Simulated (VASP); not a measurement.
Runs of VASP 6.6.1 on TaN. The structure is that of space group P6/mmm (No. 191), or close to it. The cells are those of the table. 

```csv
task,level,potentials or basis,cell,cutoff (eV),gap on the mesh (eV),pressure (GPa),moment (μB)
single point,RPBE+D4,"VASP PAW PBE potentials, release 64 (Ta_sv_GW, N)","a = 5.139, b = 5.139, c = 2.895 Å, angles 90.0, 90.0, 120.0°, 6 atoms",700,none,(a),0.00
relaxation of shape and atoms at fixed volume,PBEsol,"VASP PAW PBE potentials, release 64 (Ta_pv, N)","relaxed from a = 5.203, b = 5.203, c = 2.904 Å, angles 90.0, 90.0, 120.0°, 6 atoms",600,none,0.8,0.00
relaxation of shape and atoms at fixed volume,RPBE+D4,"VASP PAW PBE potentials, release 64 (Ta_pv, N)","relaxed from a = 5.180, b = 5.180, c = 2.913 Å, angles 90.0, 90.0, 120.0°, 6 atoms",600,none,6.2,0.00
single point,PBEsol+D3(BJ),"VASP PAW PBE potentials, release 64 (Ta_sv_GW, N)","a = 5.117, b = 5.117, c = 2.894 Å, angles 90.0, 90.0, 120.0°, 6 atoms",700,none,5.4,0.00
```

Alike in all rows: spin collinear; k mesh 6 × 6 × 8; smearing gaussian 0.05 eV.

Q: Estimate the missing entries.

A: (a) 12.8.

Caveats: the PAW data sets were made with another functional, which shifts forces and pressure a little; spin-orbit coupling is left out, which moves the levels of the heavy elements; the cell stands under pressure (at least some runs).

A k mesh can miss the band edges, and the runs leave out spin-orbit coupling on Ta.

A gap of «none» marks levels without a gap at the run's occupations.

The runs don't all hold the same shells in valence.

Wall time of the runs with 6 atoms in the input: PBEsol cell relaxation, 98 s; PBEsol+D3(BJ) single point, 7.4 min; RPBE+D4 cell relaxation, 8.7 min; RPBE+D4 single point, 12 min. They ran on one MPI rank of various AMD EPYC and Intel Xeon processors. Launch command: `mpirun -np 1 vasp_std > vasp.out`. Each time covers all that its run computed. The hosts were shared, so the times are rough.
